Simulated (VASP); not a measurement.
Crystal: VWC2.

```
W V C
1.0
     1.51704    0.87586    4.93389
    -1.51704    0.87586    4.93389
     0.00000   -1.75173    4.93389
W V C
1 1 2
Direct
  0.00000 0.00000 0.00000
  0.50000 0.50000 0.50000
  0.24649 0.24649 0.24649
  0.75351 0.75351 0.75351
```

Base run:

- Program: VASP 6.6.1
- Functional: PBE
- Potentials or basis: VASP PAW PBE potentials, release 64 (W_sv, V_sv, C)
- Cutoff: 520 eV
- k mesh: 10 × 10 × 10
- Occupations: fermi-dirac, width 0.05 eV
- Spin: collinear spin, ferromagnetic start
- Starting moments: [0.0, 2.0, 0.0, 0.0] μB
- Hubbard terms: V d U = 1.0 eV, W d U = 1.0 eV

Its results: pressure 0.7 GPa; net moment 0.01 μB per cell; largest force 0.085 eV/Å.

Problem. The run is repeated on the same cell with these changes: hubbard terms from V d U = 1.0 eV, W d U = 1.0 eV to V d U = 2.0 eV, W d U = 2.0 eV. What comes out?

Solution. Pressure 2.8 GPa; net moment 0.00 μB per cell; largest force 0.086 eV/Å.

Caveats: the moments typed at the start vanished in this run; the U is typed as a test and isn't derived for this compound.

Of two timed runs behind this (PBE+U single point; inputs of 4 atoms), the shorter took 15 min of wall time and the longer 19 min, on one MPI rank of Intel Xeon 6975P-C (Granite Rapids). Launch command: `mpirun -np 1 vasp_std > vasp.out`. The hosts were shared with other jobs.
